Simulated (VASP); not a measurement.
A run of VASP 6.6.1:

File INCAR:

```
SYSTEM = TiS2
  PREC = Accurate
  ENCUT = 500
  EDIFF = 1E-6
  ISMEAR = -1
  SIGMA = 0.05
  LREAL = .False.
  LASPH = .True.
  NELM = 120
  ALGO = Normal
  ISIF = 2
  LWAVE = .False.
  LCHARG = .True.
  LELF = .True.
  LVHAR = .True.
  NBANDS = 19
  GGA_COMPAT = .False.
```

File KPOINTS:

```
Automatic mesh
0
Gamma
  9 9 5
  0 0 0
```

The input POSCAR:

```
TiS2
1.0
    3.4568998858      0.0000000000      0.0000000000
   -1.7284499429      2.9937631195      0.0000000000
    0.0000000000      0.0000000000      5.7699428048
Ti S
1 2
Direct
    0.0000000000      0.0000000000      0.0000000000
    0.6666666667      0.3333333333      0.7500000000
    0.3333333333      0.6666666667      0.2500000000
```

Potentials or basis: VASP PAW LDA potentials, release 64 (Ti_sv, S).

The run is started by

```sh
$ cat potpaw_LDA.64/Ti_sv/POTCAR potpaw_LDA.64/S/POTCAR > POTCAR
$ mpirun -np 1 vasp_std > vasp.out
```

Hardware: 1 thread of Intel Xeon 6975P-C, on a shared host.

**Question.** Estimate the wall time of this run.

**Answer.** It took 55 s on 1 thread of Intel Xeon 6975P-C, with other jobs on the host, peak memory 0.18 GiB. Counts: scf iterations 15, k points 50.
